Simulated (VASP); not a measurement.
Wanted: the native input for a VASP 6.6.1 run.

* Task: single point
* Functional: PBE
* Potentials or basis: VASP PAW PBE potentials, release 64 (Tl_d, Pb_d, F)
* Cutoff: 600 eV
* k mesh: 4 × 4 × 4
* Occupations: gaussian, width 0.1 eV
* Spin: no spin polarisation
* Dipole correction: no
* Further INCAR settings: ALGO = Normal; EDIFF = 1e-06; NBANDS = 39

The structure of TlPb3F lies in POSCAR:

```
TlPb3F
1.0
    5.1716542600      0.0000000000      0.0000000000
    0.0000000000      5.1716542600      0.0000000000
    0.0000000000      0.0000000000      5.1716542600
Tl Pb F
1 3 1
Direct
    0.0000000000      0.0000000000      0.0000000000
    0.5000000000      0.5000000000      0.0000000000
    0.5000000000      0.0000000000      0.5000000000
    0.0000000000      0.5000000000      0.5000000000
    0.5000000000      0.5000000000      0.5000000000
```

The cell was generated, and may not be a known phase.

The input as run:

INCAR

```
PREC = Accurate
ENCUT = 600
EDIFF = 1E-6
ISMEAR = 0
SIGMA = 0.1
LREAL = F
LASPH = T
NELM = 120
ALGO = Normal
ISIF = 2
LWAVE = F
LCHARG = F
GGA = PE
NBANDS = 39
GGA_COMPAT = F
```

KPOINTS

```
Automatic mesh
0
Gamma
  4 4 4
```

Potentials or basis: VASP PAW PBE potentials, release 64 (Tl_d, Pb_d, F).

Run with:

```console
$ cat potpaw_PBE.64/Tl_d/POTCAR potpaw_PBE.64/Pb_d/POTCAR potpaw_PBE.64/F/POTCAR > POTCAR
$ mpirun -np 1 vasp_std > vasp.out
```

Results of the run:

- Pressure: 1.3 GPa
- Band gap on the k mesh: zero (bands 31 and 32 overlap by 1.88 eV)

Caveat: spin-orbit coupling is left out, which moves the levels of the heavy elements.

It took 89 s on 1 thread of Intel(R) Xeon(R) Processor (Emerald Rapids), with other jobs on the host, peak memory 0.28 GiB.
